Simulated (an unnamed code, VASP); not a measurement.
Li4NbO4: VASP beside the unnamed code

```
Li Nb O
1.0
    -3.81195    3.81195    1.63010
     3.81195   -3.81195    1.63010
     3.81195    3.81195   -1.63010
Li Nb O
4 1 4
Direct
  0.38728 0.21045 0.59773
  0.84267 0.33415 0.17683
  0.15733 0.66585 0.82317
  0.66585 0.84267 0.50852
  0.00000 0.00000 0.00000
  0.75893 0.07971 0.83864
  0.92029 0.75893 0.67922
  0.07971 0.24107 0.32078
  0.24107 0.92029 0.16136
```

Alike in both runs: task single point; functional PBEsol; k mesh 10 × 10 × 10; occupations gaussian, width 0.05 eV; no spin polarisation.

|  | VASP | unnamed code |
| --- | --- | --- |
| version | VASP 6.6.1 | unnamed code |
| potentials or method | VASP PAW PBE potentials, release 64 (Li_sv, Nb_sv, O) | scalar-relativistic, plane waves, PAW |
| plane-wave cutoff (eV) | 520 | 420 |
| valence electrons in the cell | 49 | 49 |

The unnamed code gave:

| Property | Result |
| --- | --- |
| rms of the force components (eV/Å) | 0.644 |

Task: What did VASP give for the same quantities?

Result: rms of the force components (eV/Å): 0.651.

VASP's potentials were made for PBE, not for PBEsol, and the unnamed code warns of the same on its side. Atom by atom the forces differ by 0.017 eV/Å (rms over components).

Noted on VASP's run: the cutoff is under 1.25 times that of the potentials, so the pressure is a little rough.

Cost of the runs:

|  | VASP | unnamed code |
| --- | --- | --- |
| wall time | not given | 18 s |
| run on | 1 core | 4 threads |
| processor | virtual AMD Turin | Arm Neoverse V2 |
| launch command | `mpirun -np 1 vasp_std > vasp.out` | `dft run input.yaml --threads 4 --pin off --max-ram 8192MiB --backend cpu --events-out ev --progress --plain --runs-dir out` |

Each run was timed once on a host shared with other jobs, which can slow it. A time includes anything else that the run computed. The unnamed code was a development build. These times show the scale of the cost.
